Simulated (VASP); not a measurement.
Set up this calculation in VASP 6.6.1, as the native input.

```
Task                   : single point
Functional             : PBE
Potentials or basis    : VASP PAW PBE potentials, release 64 (Sc_sv)
Cutoff                 : 520 eV
k mesh                 : 12 × 12 × 12
Occupations            : fermi-dirac, width 0.08 eV
Spin                   : no spin polarisation
Dipole correction      : no
Further INCAR settings : ALGO = Normal; EDIFF = 1e-07; NBANDS = 18
```

The structure of Sc lies in POSCAR:

```
Sc
1.0
    0.0000000000      2.5035528723      2.5035528723
    2.5035528723      0.0000000000      2.5035528723
    2.5035528723      2.5035528723      0.0000000000
Sc
2
Direct
   -0.1250000000     -0.1250000000     -0.1250000000
    0.1250000000      0.1250000000      0.1250000000
```

This isn't the form of Sc at room conditions, which is hcp.

The input as run:

INCAR

```
SYSTEM = Sc
PREC     = Accurate       ! precision mode
ENCUT    = 520            ! plane-wave cutoff, eV
EDIFF    = 1E-7           ! SCF threshold, eV
ISMEAR   = -1             ! smearing method
SIGMA    = 0.08           ! smearing width, eV
LREAL    = .FALSE.        ! projectors in reciprocal space
LASPH    = .TRUE.         ! aspherical terms in the spheres
NELM     = 80             ! most SCF steps
ALGO     = Normal         ! electronic algorithm
ISIF     = 2              ! what is computed and relaxed
LWAVE    = .FALSE.        ! write WAVECAR
LCHARG   = .FALSE.        ! write CHGCAR
GGA      = PE             ! functional
NBANDS   = 18             ! bands
```

KPOINTS

```
regular mesh
0
G
  12 12 12
  0 0 0
```

Potentials or basis: VASP PAW PBE potentials, release 64 (Sc_sv).

The run is started by

```bash
$ cat potpaw_PBE.64/Sc_sv/POTCAR > POTCAR
$ mpirun -np 1 vasp_std > vasp.out
```

Results of the run:

| Item | Value |
| --- | --- |
| Pressure | 31.1 GPa |
| Band gap on the k mesh | zero (bands 11 and 12 overlap by 1.43 eV) |

Caveat: the cell stands under pressure.

Run time: 46 s on 1 thread of Intel Xeon 8481C, on a shared host, peak memory 0.17 GiB.
